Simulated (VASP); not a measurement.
# KCl (Pm-3m) in VASP: G0W0 quasiparticle levels with r2SCAN

Aim: the G0W0 quasiparticle levels of KCl with r2SCAN.

All numbers are computed with VASP 6.6.1; they aren't measurements. Logs are shortened: lines on timing, memory, paths and dates and some standing lists are left out, and cuts for length are marked.

## Step 1: The cell of the first run

It takes space group Pm-3m (No. 221, cubic). Conventional cell: a = 3.771 Å, b = 3.771 Å, c = 3.771 Å, α = 90.00°, β = 90.00°, γ = 90.00°. Within 4.3 Å of K (site symmetry m-3m) lie 8 Cl at 3.27 Å and 6 K at 3.77 Å. Cl (site symmetry m-3m) has 8 K at 3.27 Å and 6 Cl at 3.77 Å within 4.3 Å.

## Step 2: G0W0 quasiparticle levels, r2SCAN

POSCAR

```
KCl
1.0
    3.7711682885      0.0000000000      0.0000000000
    0.0000000000      3.7711682885      0.0000000000
    0.0000000000      0.0000000000      3.7711682885
K Cl
1 1
Direct
    0.0000000000      0.0000000000      0.0000000000
    0.5000000000      0.5000000000      0.5000000000
```

INCAR.step1

```
SYSTEM = KCl
ALGO = Normal
EDIFF = 1E-8
ENCUT = 500
ISMEAR = 0
LASPH = .TRUE.
LCHARG = .FALSE.
LMIXTAU = .TRUE.
LREAL = .FALSE.
LWAVE = .TRUE.
METAGGA = R2SCAN
NELM = 60
PREC = Accurate
SIGMA = 0.01
```

INCAR.step2

```
SYSTEM = KCl
ALGO = Exact
EDIFF = 1E-8
ENCUT = 500
ISMEAR = 0
ISTART = 1
LASPH = .TRUE.
LCHARG = .FALSE.
LMIXTAU = .TRUE.
LOPTICS = .TRUE.
LREAL = .FALSE.
LWAVE = .TRUE.
METAGGA = R2SCAN
NBANDS = 79
NELM = 1
PREC = Accurate
SIGMA = 0.01
```

INCAR.step3

```
SYSTEM = KCl
ALGO = EVGW0
EDIFF = 1E-8
ENCUT = 500
ENCUTGW = 150.0
ISMEAR = 0
ISTART = 1
LASPH = .TRUE.
LCHARG = .FALSE.
LMIXTAU = .TRUE.
LREAL = .FALSE.
LWAVE = .FALSE.
METAGGA = R2SCAN
NBANDS = 79
NBANDSGW = 16
NELMGW = 1
NOMEGA = 96
OMEGAMAX = 20
PREC = Accurate
PRECFOCK = Fast
SIGMA = 0.01
```

KPOINTS

```
k-points
0
G
  4 4 4
  0 0 0
```

Potentials or basis: VASP PAW PBE potentials, release 64 (K_sv_GW, Cl_GW).

Command:

```console
> cat potpaw_PBE.64/K_sv_GW/POTCAR potpaw_PBE.64/Cl_GW/POTCAR > POTCAR
> cp INCAR.step1 INCAR
> mpirun -np 1 vasp_std > vasp.out
> cp INCAR.step2 INCAR
> mpirun -np 1 vasp_std > vasp.out
> cp INCAR.step3 INCAR
> mpirun -np 1 vasp_std > vasp.out
```

OUTCAR:

```text
SYSTEM = KCl
   EDIFF = 1E-8
   ENCUT = 500
   ENCUTGW = 150.0
   ISMEAR = 0
   ISTART = 1
   LASPH = .TRUE.
   LREAL = .FALSE.
   METAGGA = R2SCAN
   NELMGW = 1
   PREC = Accurate
   PRECFOCK = Fast

 ion  position               nearest neighbor table
   1  0.000  0.000  0.000-
   2  0.500  0.500  0.500-

  LATTYP: Found a simple cubic cell.
 ALAT       =     3.7711682885

  Lattice vectors:

 A1 = (   3.7711682885,   0.0000000000,   0.0000000000)
 A2 = (   0.0000000000,   3.7711682885,   0.0000000000)
 A3 = (   0.0000000000,   0.0000000000,   3.7711682885)

Analysis of symmetry for initial positions (statically):
=====================================================================
 Subroutine PRICEL returns:
 Original cell was already a primitive cell.

 Routine SETGRP: Setting up the symmetry group for a
 simple cubic supercell.

 Subroutine GETGRP returns: Found 48 space group operations
 (whereof 48 operations were pure point group operations)
 out of a pool of 48 trial point group operations.

The static configuration has the point symmetry O_h .

Analysis of symmetry for dynamics (positions and initial velocities):
=====================================================================
 Subroutine PRICEL returns:
 Original cell was already a primitive cell.

 Routine SETGRP: Setting up the symmetry group for a
 simple cubic supercell.

 Subroutine GETGRP returns: Found 48 space group operations
 (whereof 48 operations were pure point group operations)
 out of a pool of 48 trial point group operations.

The dynamic configuration has the point symmetry O_h .

 Subroutine INISYM returns: Found 48 space group operations
 (whereof 48 operations are pure point group operations),
 and found     1 'primitive' translations

----------------------------------------------------------------------------------------

                                     Primitive cell

  volume of cell :      53.6325

  direct lattice vectors                    reciprocal lattice vectors
     3.771168289  0.000000000  0.000000000     0.265169816  0.000000000  0.000000000
     0.000000000  3.771168289  0.000000000     0.000000000  0.265169816  0.000000000
     0.000000000  0.000000000  3.771168289     0.000000000  0.000000000  0.265169816

  length of vectors
     3.771168289  3.771168289  3.771168289     0.265169816  0.265169816  0.265169816

  position of ions in fractional coordinates (direct lattice)
     0.000000000  0.000000000  0.000000000
     0.500000000  0.500000000  0.500000000

  ion indices of the primitive-cell ions
   primitive index   ion index
                 1           1
                 2           2

----------------------------------------------------------------------------------------

 KPOINTS: k-points

Automatic generation of k-mesh.
 Grid dimensions read from file:
 generate k-points for:    4    4    4

 Generating k-lattice:

  Cartesian coordinates                     Fractional coordinates (reciprocal lattice)
     0.066292454  0.000000000  0.000000000     0.250000000  0.000000000  0.000000000
     0.000000000  0.066292454  0.000000000     0.000000000  0.250000000  0.000000000
     0.000000000  0.000000000  0.066292454     0.000000000  0.000000000  0.250000000

  Length of vectors
     0.066292454  0.066292454  0.066292454

  Shift w.r.t. Gamma in fractional coordinates (k-lattice)
     0.000000000  0.000000000  0.000000000

 Subroutine IBZKPT returns following result:
 ===========================================

 Found     10 irreducible k-points:

 Following reciprocal coordinates:
            Coordinates               Weight
  0.000000  0.000000  0.000000      1.000000
  0.250000  0.000000  0.000000      6.000000
  0.500000  0.000000  0.000000      3.000000
  0.250000  0.250000  0.000000     12.000000
  0.500000  0.250000  0.000000     12.000000
  0.500000  0.500000  0.000000      3.000000
  0.250000  0.250000  0.250000      8.000000
  0.500000  0.250000  0.250000     12.000000
  0.500000  0.500000  0.250000      6.000000
  0.500000  0.500000  0.500000      1.000000
   k-points           NKPTS =     10   k-points in BZ     NKDIM =     64   number of bands    NBANDS=     79
   number of dos      NEDOS =    301   number of ions     NIONS =      2
   total plane-waves  NPLWV =  21952
   dimension x,y,z NGX =    28 NGY =   28 NGZ =   28
   dimension x,y,z NGXF=    56 NGYF=   56 NGZF=   56
   ions per type =               1   1
   NGX,Y,Z   is equivalent  to a cutoff of  12.34, 12.34, 12.34 a.u.
   NGXF,Y,Z  is equivalent  to a cutoff of  24.69, 24.69, 24.69 a.u.
 SYSTEM =  KCl
   PREC   = accura    normal or accurate (medium, high low for compatibility)
   ISTART =      1    job   : 0-new  1-cont  2-samecut
   ICHARG =      0    charge: 1-file 2-atom 10-const
   ISPIN  =      1    spin polarized calculation?
   LNONCOLLINEAR =      F non collinear calculations
   LSORBIT =      F    spin-orbit coupling
   LASPH  =      T    aspherical Exc in radial PAW
   ENCUT  =  500.0 eV  36.75 Ry    6.06 a.u.   6.88  6.88  6.88*2*pi/ulx,y,z
   NELM   =     60;   NELMIN=  2; NELMDL=  0     # of ELM steps
   EDIFF  = 0.1E-07   stopping-criterion for ELM
   LREAL  =      F    real-space projection
   EDIFFG = 0.1E-06   stopping-criterion for IOM
   NSW    =      0    number of steps for IOM
   IBRION =     -1    ionic relax: 0-MD 1-quasi-New 2-CG
   NFREE  =      0    steps in history (QN), initial steepest desc. (CG)
   ISIF   =      0    stress and relaxation
   ISYM   =      3    0-nonsym 1-usesym 2-fastsym
   POTIM  = 0.5000    time-step for ionic-motion
   TEBEG  =    0.0;   TEEND  =   0.0 temperature during run
   PSTRESS=    0.0 pullay stress
   NELECT =      16.0000    total number of electrons
   NUPDOWN=      -1.0000    fix difference up-down
   EMIN   =  10.00;   EMAX   =-10.00  energy-range for DOS
   EFERMI =   0.00;   METHOD = LEGACY
   ISMEAR =     0;   SIGMA  =   0.01  broadening in eV -4-tet -1-fermi 0-gaus
   EFERMI_NEDOS =   21; number of points for ismear=-14 and -15
   IALGO  =     38    algorithm
   IMIX   =      4    mixing-type and parameters
     AMIX     =   0.40;   BMIX     =  1.00
     AMIX_MAG =   1.60;   BMIX_MAG =  1.00
  volume/ion in A,a.u.               =      26.82       180.96
  Fermi-wavevector in a.u.,A,eV,Ry     =   1.093886  2.067146 16.280562  1.196588
  Thomas-Fermi vector in A             =   2.230181
   LORBIT       =      0    0 simple, 1 ext, 2 COOP (PROOUT), +10 PAW based schemes
   METAGGA = R2SCAN    functional components
   LHFCALC =     T    Hartree Fock is set to
   PRECFOCK=fast      Normal, Fast or Accurate (Low or Medium for compatibility)
   ENCUT4O =  -1.0   cutoff for four orbital integrals eV
   NKREDX  =     1    reduce k-point grid by
   NKREDY  =     1    reduce k-point grid by
   NKREDZ  =     1    reduce k-point grid by
   AEXX    =    1.0000 exact exchange contribution
   HFSCREEN=    0.0000 screening length (either q_TF or 0.3 A-1)
   HFSCREENC=   0.0000 screening length for correlation (either q_TF or 0.3 A-1)
   ENCUTFOCK=  -1.0 apply spherical cutoff to Coloumb kernel
   IVDW    =     0    specifies the selected vdW correction
   LEPSILON=     F    determine dielectric tensor
   LRPA    =     F    only Hartree local field effects (RPA)
   LRPAFORCE           =     F    calculate RPA forces
   ENCUTGW             = 150.0    cutoff for response function in eV
   ENCUTGWSOFT         = 120.0    soft cutoff for Coulomb kernel in GW response function in eV
   ENCUTLF             =  -1.0    cutoff for local field effects
   NELMGW              =     1    number of iterations in solving QP/BSE equation
   NELMHF              =     1    number of iterations in the inner HF iteration
   NKREDLFX            =     1    NKREDLFY  =   1   NKREDLFZ  =   1
 non-spin polarized calculation
 Gauss-broadening in eV      SIGMA  =   0.01
  energy-cutoff  :      500.00
  volume of cell :       53.63
 maximum number of plane-waves:      1406
 NGX is ok and might be reduce to    28
  NGX = 16; NGY = 16; NGZ = 16
   NGX = 13   NGY = 13   NGZ = 13
 maximum number of plane-waves:       251

 QP shifts <psi_nk| G(iteration)W_0 |psi_nk>: iteration 1
 for sc-GW calculations column KS-energies equals QP-energies in previous step
 and V_xc(KS)=  KS-energies - (<T + V_ion + V_H > + <T+V_H+V_ion>^1  + <V_x>^1)

 k-point   1 :       0.0000    0.0000    0.0000
  band No.  KS-energies  QP-energies   sigma(KS)   V_xc(KS)     V^pw_x(r,r')   Z            occupation Imag(sigma)

      1     -28.6076     -29.5302     -21.3469     -19.8616     -30.6984       0.6212       2.0000       0.3805
      2     -12.7971     -13.4993     -16.9496     -16.0059     -24.2443       0.7440       2.0000       1.1739
      3     -11.2101     -13.7859     -21.6338     -18.5182     -24.7488       0.8267       2.0000       0.0558
      4     -11.2101     -13.7859     -21.6338     -18.5182     -24.7488       0.8267       2.0000       0.0558
      5     -11.2101     -13.7859     -21.6338     -18.5182     -24.7488       0.8267       2.0000       0.0558
      6       0.2209      -1.2370     -16.4828     -14.6986     -18.6975       0.8171       2.0000       0.0353
[... 8 lines left out ...]
     15      14.8167      17.1858      -8.6754     -11.5202      -5.2227       0.8328       0.0000      -0.0503
     16      14.8167      17.1858      -8.6754     -11.5202      -5.2227       0.8328       0.0000      -0.0503

 k-point   2 :       0.2500    0.0000    0.0000
  band No.  KS-energies  QP-energies   sigma(KS)   V_xc(KS)     V^pw_x(r,r')   Z            occupation Imag(sigma)

      1     -28.5958     -29.5208     -21.3595     -19.8774     -30.7111       0.6241       2.0000       0.3745
      2     -12.8683     -13.7400     -17.2451     -16.0663     -24.1848       0.7395       2.0000       1.0726
      3     -11.1916     -13.7634     -21.6635     -18.5506     -24.7732       0.8261       2.0000       0.0534
      4     -11.1916     -13.7634     -21.6635     -18.5506     -24.7732       0.8261       2.0000       0.0534
      5     -11.1538     -13.5223     -21.2888     -18.4025     -24.7359       0.8206       2.0000       0.1372
      6      -0.7233      -2.3150     -15.4695     -13.4968     -17.7033       0.8069       2.0000       0.0408
[... 8 lines left out ...]
     15      13.0036      14.6982      -7.4474      -9.4505      -4.1664       0.8460       0.0000      -0.0532
     16      15.0501      16.5725      -8.0428      -9.8862      -4.4338       0.8258       0.0000      -0.0734

 k-point   3 :       0.5000    0.0000    0.0000
  band No.  KS-energies  QP-energies   sigma(KS)   V_xc(KS)     V^pw_x(r,r')   Z            occupation Imag(sigma)

      1     -28.5842     -29.5081     -21.3724     -19.8936     -30.7241       0.6248       2.0000       0.3684
      2     -12.9458     -13.9726     -17.5022     -16.0991     -24.1114       0.7318       2.0000       0.9743
      3     -11.1732     -13.7445     -21.6938     -18.5837     -24.7980       0.8268       2.0000       0.0507
      4     -11.1732     -13.7445     -21.6938     -18.5837     -24.7980       0.8268       2.0000       0.0507
      5     -11.0825     -13.2621     -21.0142     -18.3399     -24.7600       0.8150       2.0000       0.2081
      6      -1.4644      -3.1704     -14.9396     -12.8140     -17.2714       0.8026       2.0000       0.0496
[... 114 lines left out ...]
      1     -28.5524     -29.4850     -21.4135     -19.9343     -30.7569       0.6305       2.0000       0.3740
      2     -12.4086     -13.1747     -17.2939     -16.3742     -24.4841       0.8330       2.0000       1.1732
      3     -11.4369     -14.0298     -21.3186     -18.1678     -24.4445       0.8229       2.0000       0.0614
      4     -11.4369     -14.0298     -21.3186     -18.1678     -24.4445       0.8229       2.0000       0.0614
      5     -11.2768     -13.8700     -21.5518     -18.4257     -24.6580       0.8295       2.0000       0.0524
      6      -0.9380      -2.5612     -15.6183     -13.6067     -17.9515       0.8069       2.0000       0.0441
[... 8 lines left out ...]
     15      13.5155      16.9175      -9.9281     -13.9948      -6.5275       0.8366       0.0000      -0.0716
     16      13.8196      16.7277      -9.4173     -12.9058      -5.9773       0.8336       0.0000      -0.0672

 k-point  10 :       0.5000    0.5000    0.5000
  band No.  KS-energies  QP-energies   sigma(KS)   V_xc(KS)     V^pw_x(r,r')   Z            occupation Imag(sigma)

      1     -28.5423     -29.4779     -21.4273     -19.9474     -30.7677       0.6322       2.0000       0.3751
      2     -12.3237     -13.1145     -17.3611     -16.4606     -24.5427       0.8781       2.0000       1.1869
      3     -11.4039     -13.9999     -21.3808     -18.2363     -24.4920       0.8256       2.0000       0.0538
      4     -11.4039     -13.9999     -21.3808     -18.2363     -24.4920       0.8256       2.0000       0.0538
      5     -11.4039     -13.9999     -21.3808     -18.2363     -24.4920       0.8256       2.0000       0.0538
      6      -1.0182      -2.6408     -15.4175     -13.3983     -17.7474       0.8036       2.0000       0.0449
[... 8 lines left out ...]
     15      13.5697      17.0021      -9.9799     -14.0835      -6.5735       0.8364       0.0000      -0.0721
     16      13.5697      17.0021      -9.9799     -14.0835      -6.5735       0.8364       0.0000      -0.0721
```

Run time: 2.1 min. Hardware: 1 thread of Intel Xeon 6975P-C (Granite Rapids), shared host; peak memory 0.67 GiB.

Results:

```
Quasiparticle gap                                   : 7.89 eV
Least direct quasiparticle gap                      : 8.15 eV
Band gap of the starting levels on the mesh         : 5.81 eV
Least direct gap of the starting levels on the mesh : 6.03 eV
```

Caveat: the k points lie up to 0.42 Å⁻¹ apart; bands, screening cutoff and mesh are small and nothing is extrapolated, so the quasiparticle values aren't converged; the structure was generated, so it needn't be the stable form of KCl.
